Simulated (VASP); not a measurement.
Here is a VASP 6.6.1 calculation.

INCAR

```
ALGO = Normal
EDIFF = 1E-6
ENCUT = 600
GGA = PE
GGA_COMPAT = F
ISIF = 2
ISMEAR = 0
ISYM = -1
KPAR = 4
LASPH = T
LCHARG = T
LMAXMIX = 4
LORBIT = 11
LORBMOM = T
LREAL = F
LSORBIT = T
LVHAR = T
LWAVE = F
MAGMOM = 0 0 2.98 0 0 1.99
NBANDS = 29
NELM = 200
PREC = Accurate
SIGMA = 0.05
```

KPOINTS

```
k-points
0
Gamma
  8 8 8
```

File POSCAR:

```
FeCo
1.0
    2.8569993142      0.0000000000      0.0000000000
    0.0000000000      2.8569993142      0.0000000000
    0.0000000000      0.0000000000      2.8569993142
Fe Co
1 1
Direct
    0.5000000000      0.5000000000      0.5000000000
    0.0000000000      0.0000000000      0.0000000000
```

Potentials or basis: VASP PAW PBE potentials, release 64 (Fe, Co).

Run with:

```bash
$ cat potpaw_PBE.64/Fe/POTCAR potpaw_PBE.64/Co/POTCAR > POTCAR
$ mpirun -np 4 vasp_ncl > vasp.out
```

Question: Predict the pressure.

Answer: -2.2 GPa.

Question: Estimate the net moment.

Answer: 4.63 μB per cell.

Moments on the atoms (μB; x, y, z):
```
Fe  0.00 0.00 2.85
Co  0.00 0.00 1.80
```

Run time: a run of the PBE single point with spin-orbit coupling behind this (2 atoms in its input) took 7.1 min (wall time) on 4 MPI ranks of Intel Xeon Platinum 8488C (Sapphire Rapids). The host was shared with other jobs.
